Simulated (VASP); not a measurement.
**SnO: single point with r2SCAN**

The system is SnO.

```
CELL_PARAMETERS angstrom
3.81661 0.00000 0.00000
0.00000 3.81661 0.00000
0.00000 0.00000 5.20509
ATOMIC_POSITIONS crystal
Sn 0.50000 0.00000 0.22116
Sn 0.00000 0.50000 0.77884
O 0.00000 0.00000 0.00000
O 0.50000 0.50000 0.00000
```

```yaml
Program: VASP 6.6.1
Task: single point
Functional: r2SCAN
Potentials_or_basis: VASP PAW PBE potentials, release 64 (Sn_d, O)
Cutoff: 520 eV
k_mesh: 10 × 10 × 8
Occupations: gaussian, width 0.01 eV
Spin: no spin polarisation
```

```yaml
Pressure: -0.4 GPa
Largest_force: 0.144 eV/Å
Band_gap_on_the_k_mesh: 0.82 eV (least direct gap 2.25 eV)
```

Forces on the atoms (eV/Å):
```
Sn   0.000  0.000  0.144
Sn   0.000  0.000 -0.144
O    0.000  0.000  0.000
O    0.000  0.000  0.000
```

Levels at points of the mesh, in eV from the valence-band top:
```csv
k point,band 16,band 17,band 18,band 19,band 20,band 21,band 22,band 23,band 24,band 25
"(0.00, 0.00, 0.00)",-6.34,-3.69,-3.39,-3.39,0.00,2.25,3.96,5.44,5.44,5.75
"(0.50, 0.00, 0.00)",-5.25,-5.05,-5.05,-2.54,-2.54,3.18,3.18,5.99,5.99,6.45
"(0.50, 0.50, 0.00)",-5.40,-2.72,-2.72,-1.92,-1.92,0.82,0.82,4.79,4.79,6.95
"(0.00, 0.00, 0.50)",-3.73,-3.53,-3.40,-3.40,-2.33,2.08,3.75,3.75,4.08,7.91
"(0.50, 0.00, 0.50)",-5.54,-5.04,-5.04,-1.80,-1.80,2.55,2.55,6.11,6.11,6.74
"(0.50, 0.50, 0.50)",-5.64,-2.72,-2.72,-2.43,-2.43,2.88,2.88,3.86,3.86,5.91
```

Wall time 4.7 min on 1 thread of Intel(R) Xeon(R) 6975P-C (Granite Rapids), on a shared host, peak memory 0.3 GiB.

Caveat: the PAW data sets were made with another functional, which shifts forces and pressure a little; spin-orbit coupling is left out, which moves the levels of the heavy elements. A k mesh can miss the band edges.
